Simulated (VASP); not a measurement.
Write the native input for VASP 6.6.1 that does the following.

* Task: single point
* Functional: LDA
* Potentials or basis: VASP PAW LDA potentials, release 64 (Al, H)
* Cutoff: 500 eV
* k mesh: 12 × 12 × 12, shifted
* Occupations: gaussian, width 0.1 eV
* Spin: no spin polarisation
* Dipole correction: no
* Further INCAR settings: ALGO = Normal; EDIFF = 1e-06; NBANDS = 12

The structure of AlH4 lies in POSCAR:

```
AlH4
1.0
   -2.0768908692      2.0768908692      2.0768908692
    2.0768908692     -2.0768908692      2.0768908692
    2.0768908692      2.0768908692     -2.0768908692
Al H
1 4
Direct
    0.0000000000      0.0000000000      0.0000000000
    0.0000000000      0.0000000000      0.5000000000
    0.0000000000      0.5000000000      0.0000000000
    0.5000000000      0.0000000000      0.0000000000
    0.5000000000      0.5000000000      0.5000000000
```

One way to write it, as run:

INCAR

```
SYSTEM = AlH4
  PREC = Accurate
  ENCUT = 500
  EDIFF = 1E-6
  ISMEAR = 0
  SIGMA = 0.1
  LREAL = .FALSE.
  LASPH = .TRUE.
  NELM = 120
  ALGO = Normal
  ISIF = 2
  LWAVE = .FALSE.
  LCHARG = .TRUE.
  LELF = .TRUE.
  LVHAR = .TRUE.
  NBANDS = 12
  GGA_COMPAT = .FALSE.
```

KPOINTS

```
Automatic mesh
0
Gamma
  12 12 12
  0.5 0.5 0.5
```

Potentials or basis: VASP PAW LDA potentials, release 64 (Al, H).

The run is started by

```console
$ cat potpaw_LDA.64/Al/POTCAR potpaw_LDA.64/H/POTCAR > POTCAR
$ mpirun -np 1 vasp_std > vasp.out
```

It gave:

```
Pressure               : -2.6 GPa
Band gap on the k mesh : zero (an odd number of electrons rules out a gap without spin polarisation)
```

Caveat: an odd number of electrons without spin polarisation forces a metal; a magnetic or distorted state may lie lower.

Wall time 21 s on 1 thread of Intel Xeon 8481C, on a shared host, peak memory 0.15 GiB.
